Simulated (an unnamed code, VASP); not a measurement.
# AlN: VASP beside the unnamed code

POSCAR

```
AlN
1.0
    3.1100000000      0.0000000000      0.0000000000
   -1.5550000000      2.6933390058      0.0000000000
    0.0000000000      0.0000000000     28.0000000000
Al N
1 1
Direct
    0.3333333333      0.6666666667      0.5076607143
    0.6666666667      0.3333333333      0.4923392857
```

File INCAR.step1:

```
SYSTEM = AlN
PREC = Accurate ; ENCUT = 580
ISMEAR = 0 ; SIGMA = 0.02
LREAL = .False. ; LASPH = .True.
NELM = 120 ; LDIPOL = .True.
IDIPOL = 3 ; DIPOL = 0.5 0.5 0.500
NBANDS = 11 ; GGA = PE
ALGO = Normal ; EDIFF = 1E-5
LWAVE = .True. ; LCHARG = .False.
GGA_COMPAT = .False. ; NELMDL = -8
```

The input INCAR.step2:

```
SYSTEM = AlN
PREC = Accurate ; ENCUT = 580
EDIFF = 1E-6 ; ISMEAR = 0
SIGMA = 0.02 ; LREAL = .False.
LASPH = .True. ; NELM = 120
ALGO = Normal ; ISIF = 2
LWAVE = .False. ; LCHARG = .False.
LDIPOL = .True. ; IDIPOL = 3
DIPOL = 0.5 0.5 0.500 ; METAGGA = R2SCAN
LMIXTAU = .True. ; NBANDS = 11
ISTART = 1 ; GGA_COMPAT = .False.
```

KPOINTS

```
Automatic mesh
0
Gamma
  9 9 1
  0 0 0
```

Input for the unnamed code:

```yaml
crystal:
  lattice:
    - [3.11, 0.0, 0.0]
    - [-1.555, 2.6933390058, 0.0]
    - [0.0, 0.0, 28.0]
  atoms:
    - { symbol: Al, position: [0.3333333333, 0.6666666667, 0.5076607143] }
    - { symbol: "N", position: [0.6666666667, 0.3333333333, 0.4923392857] }
  periodic: [true, true, false]
basis:
  ecutwfc: 500
kpoints:
  mp_grid: { grid: [9, 9, 1] }
hamiltonian:
  xc: r2scan
scf:
  occupations: { method: gaussian, width: 0.02 }
output:
  forces: true
  stress: true
  eigenvalues: true
```

Alike in both runs: task single point; functional r2SCAN; k mesh 9 × 9 × 1; occupations gaussian, width 0.02 eV; no spin polarisation.

|  | VASP | unnamed code |
| --- | --- | --- |
| version | VASP 6.6.1 | unnamed code |
| potentials or method | VASP PAW PBE potentials, release 64 (Al, N), cutoff 580 eV | scalar-relativistic, plane waves, PAW |
| valence electrons in the cell | 8 | 8 |

|  | VASP | unnamed code | unnamed code less VASP |
| --- | --- | --- | --- |
| gap on the k mesh at the Fermi level (eV) | 2.32 | 2.32 | -0.001 |
| least direct gap on the mesh (eV) | 2.58 | 2.58 | -0.003 |
| rms of the force components (eV/Å) | 1.633 | 1.624 | -0.0089 |

VASP's potentials were made for PBE, not for r2SCAN. Atom by atom the forces differ by 0.009 eV/Å (rms over components).

How long it took:

|  | VASP | unnamed code |
| --- | --- | --- |
| wall time | not given | 2.5 s |
| run on | 1 core | 4 threads |
| processor | Intel Xeon 6975P-C (Granite Rapids) | Intel Xeon 6975P-C (Granite Rapids) |
| launch command | `mpirun -np 1 vasp_std > vasp.out` | `dft run input.yaml --threads 4 --pin off --max-ram 12288MiB --backend cpu --events-out ev --progress --plain --runs-dir out` |

Each time is that of a single run on a shared host, so it is rough. A run may also have computed things that aren't shown. The unnamed code was a development build.
